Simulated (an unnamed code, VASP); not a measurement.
# Two plane-wave programs on Si

Contents of POSCAR:

```
Si
1.0
    0.0067886750      2.7154700000      2.7154700000
    2.7222586750      0.0000000000      2.7222586750
    2.7154700000      2.7154700000      0.0067886750
Si
2
Direct
    0.5000000000      0.5000000000      0.5000000000
    0.7500000000      0.7500000000      0.7500000000
```

File INCAR.step1:

```
SYSTEM = Si
ALGO = Normal
EDIFF = 1E-4
ENCUT = 520
GGA = PE
ISMEAR = 0
LASPH = .True.
LCHARG = .False.
LREAL = .False.
LWAVE = .True.
NBANDS = 11
NELM = 100
PREC = Accurate
SIGMA = 0.05
```

File INCAR.step2:

```
SYSTEM = Si
ALGO = Normal
EDIFF = 1E-6
ENCUT = 520
ISIF = 2
ISMEAR = 0
ISTART = 1
LASPH = .True.
LCHARG = .False.
LMIXTAU = .True.
LREAL = .False.
LWAVE = .False.
METAGGA = R2SCAN
NBANDS = 11
NELM = 100
PREC = Accurate
SIGMA = 0.05
```

File KPOINTS:

```
k-points
0
Gamma
  10 10 10
  0 0 0
```

Input for the unnamed code:

```yaml
crystal:
  lattice:
    - [0.006788675, 2.71547, 2.71547]
    - [2.722258675, 0.0, 2.722258675]
    - [2.71547, 2.71547, 0.006788675]
  atoms:
    - { symbol: Si, position: [0.5, 0.5, 0.5] }
    - { symbol: Si, position: [0.75, 0.75, 0.75] }
basis:
  ecutwfc: 500
kpoints:
  mp_grid: { grid: [10, 10, 10] }
hamiltonian:
  xc: r2scan
scf:
  occupations: { method: gaussian, width: 0.05 }
output:
  forces: true
  stress: true
  eigenvalues: true
```

Change from the starting cell: strain +0.0050 x Voigt [0, 0, 0, 0, 1, 0], atoms carried along.

Alike in both runs: task single point; functional r2SCAN; k mesh 10 × 10 × 10; occupations gaussian, width 0.05 eV; no spin polarisation.

|  | VASP | unnamed code |
| --- | --- | --- |
| version | VASP 6.6.1 | unnamed code |
| potentials or method | VASP PAW PBE potentials, release 64 (Si) | scalar-relativistic, plane waves, PAW |
| plane-wave cutoff (eV) | 520 | 500 |
| valence electrons in the cell | 8 | 8 |

|  | VASP | unnamed code | unnamed code less VASP |
| --- | --- | --- | --- |
| gap on the k mesh at the Fermi level (eV) | 0.77 | 0.76 | -0.015 |
| least direct gap on the mesh (eV) | 2.71 | 2.70 | -0.016 |
| pressure (GPa) | 0.5 | 0.7 | +0.24 |
| traceless stress, the component that is largest in VASP (GPa) | -0.55 | -0.55 | +0.002 |
| rms of the force components (eV/Å) | 0.028 | 0.028 | +0.0003 |

VASP's potentials were made for PBE, not for r2SCAN. Atom by atom the forces differ by 0.000 eV/Å (rms over components).

How long it took:

|  | unnamed code | VASP |
| --- | --- | --- |
| wall time | 5.8 s | not given |
| run on | 1 thread | 1 core |
| processor | AMD EPYC 7R43 (Zen 3) | Intel Xeon 8259CL |
| launch command | `dft run input.yaml --threads 1 --pin off --max-ram 2560MiB --backend cpu --events-out ev --progress --plain --runs-dir out` | `mpirun -np 1 vasp_std > vasp.out` |

Each run was timed once on a host shared with other jobs, which can slow it. A time includes anything else that the run computed. The unnamed code was a development build. These times show the scale of the cost.
